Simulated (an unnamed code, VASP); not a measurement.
## Ga3Sb: VASP beside the unnamed code

The input INCAR:

```
PREC = Accurate
ENCUT = 520
EDIFF = 1E-6
ISMEAR = 0
SIGMA = 0.15
LREAL = False
LASPH = True
NELM = 100
ALGO = Fast
ISIF = 2
LWAVE = False
LCHARG = True
GGA = PS
IVDW = 12
LELF = True
LVHAR = True
NBANDS = 30
```

The input KPOINTS:

```
Automatic mesh
0
Gamma
  14 14 14
```

The input POSCAR:

```
Ga3Sb
1.0
   -2.0210479521      2.0210479521      5.1847964162
    2.0210479521     -2.0210479521      5.1847964162
    2.0210479521      2.0210479521     -5.1847964162
Ga Sb
3 1
Direct
    0.7500000000      0.2500000000      0.5000000000
    0.2500000000      0.7500000000      0.5000000000
    0.5000000000      0.5000000000      0.0000000000
    0.0000000000      0.0000000000      0.0000000000
```

Input for the unnamed code:

```yaml
crystal:
  lattice:
    - [-2.0210479521, 2.0210479521, 5.1847964162]
    - [2.0210479521, -2.0210479521, 5.1847964162]
    - [2.0210479521, 2.0210479521, -5.1847964162]
  atoms:
    - { symbol: Ga, position: [0.75, 0.25, 0.5] }
    - { symbol: Ga, position: [0.25, 0.75, 0.5] }
    - { symbol: Ga, position: [0.5, 0.5, 0.0] }
    - { symbol: Sb, position: [0.0, 0.0, 0.0] }
basis:
  ecutwfc: 420
kpoints:
  mp_grid: { grid: [14, 14, 14] }
hamiltonian:
  xc: pbesol
  pseudopotentials: { kind: paw, paw: { folder: soft_1 } }
  dispersion: d3bj
scf:
  occupations: { method: gaussian, width: 0.15 }
output:
  forces: true
  stress: true
  eigenvalues: true
```

Alike in both runs: task single point; functional PBEsol; dispersion D3(BJ); k mesh 14 × 14 × 14; occupations gaussian, width 0.15 eV; no spin polarisation.

```csv
,VASP,unnamed code
version,VASP 6.6.1,unnamed code
potentials or method,"VASP PAW PBE potentials, release 64 (Ga_d, Sb)","scalar-relativistic, plane waves, PAW"
plane-wave cutoff (eV),520,420
valence electrons in the cell,44,54
```

```csv
,VASP,unnamed code,unnamed code less VASP
gap on the k mesh at the Fermi level (eV),none,none,-
pressure (GPa),-3.8,-3.8,+0.03
"traceless stress, the component that is largest in VASP (GPa)",-0.70,-0.67,+0.032
```

VASP's potentials were made for PBE, not for PBEsol, and the unnamed code warns of the same on its side. A gap of «none» marks a metal or a gap that the smearing closes. VASP's potentials hold 44 valence electrons a cell and the unnamed code's 54, so a difference there can come from the potentials and not from the codes.

Spin-orbit coupling is off throughout.

Cost of the runs:

- unnamed code: 43 s of wall time on 2 threads of an Arm Neoverse N1, started by `dft run input.yaml --threads 2 --pin off --max-ram 4096MiB --backend cpu --events-out ev --progress --plain --runs-dir out`.

Each time is that of a single run on a shared host, so it is rough. A run may also have computed things that aren't shown. The unnamed code was a development build. These times show the scale of the cost.
